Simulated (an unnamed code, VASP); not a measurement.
Ga3SbSe4 in VASP and in the unnamed code

```
CELL_PARAMETERS angstrom
3.93723 0.00000 0.00000
-1.96861 3.40974 0.00000
0.00000 0.00000 16.88780
ATOMIC_POSITIONS crystal
Ga 0.33333 0.66667 0.60173
Ga 0.33333 0.66667 0.45495
Ga 0.66667 0.33333 0.20315
Sb 0.00000 0.00000 0.99201
Se 0.33333 0.66667 0.10998
Se 0.66667 0.33333 0.89832
Se 0.00000 0.00000 0.66755
Se 0.00000 0.00000 0.38832
```

Alike in both runs: functional PBE; k mesh 12 × 12 × 4; occupations gaussian, width 0.02 eV; no spin polarisation.

The unnamed code relaxed the structure, and its values are those at the end. VASP's run is a single point on that final structure, the one shown.

```csv
,VASP,unnamed code
version,VASP 6.6.1,unnamed code
potentials or method,"VASP PAW PBE potentials, release 64 (Ga_d, Sb, Se)","scalar-relativistic, plane waves, PAW"
plane-wave cutoff (eV),520,420
valence electrons in the cell,68,118
```

VASP gave:

| Property | Result |
| --- | --- |
| gap on the k mesh at the Fermi level (eV) | 0.09 |
| least direct gap on the mesh (eV) | 0.22 |
| pressure (GPa) | 0.1 |
| rms of the force components (eV/Å) | 0.011 |

Task: Which values does the unnamed code return?

Result: gap on the k mesh at the Fermi level (eV): 0.10; least direct gap on the mesh (eV): 0.22; pressure (GPa): 0.0; rms of the force components (eV/Å): 0.001.

VASP's potentials hold 68 valence electrons a cell and the unnamed code's 118, so a difference there can come from the potentials and not from the codes.

Neither program's run includes spin-orbit coupling.

Run times:

|  | VASP | unnamed code |
| --- | --- | --- |
| wall time | not given | 22 min |
| run on | 1 core | 1 thread |
| processor | Intel Xeon 6975P-C (Granite Rapids) | Arm Neoverse V1 |
| launch command | `mpirun -np 1 vasp_std > vasp.out` | `dft run input.yaml --threads 1 --pin off --max-ram 2560MiB --backend cpu --events-out ev --progress --plain --runs-dir out` |

Each time is that of a single run on a host shared with other jobs, which can slow it. The unnamed code's time covers its whole relaxation, of 10 steps. The unnamed code was a development build.
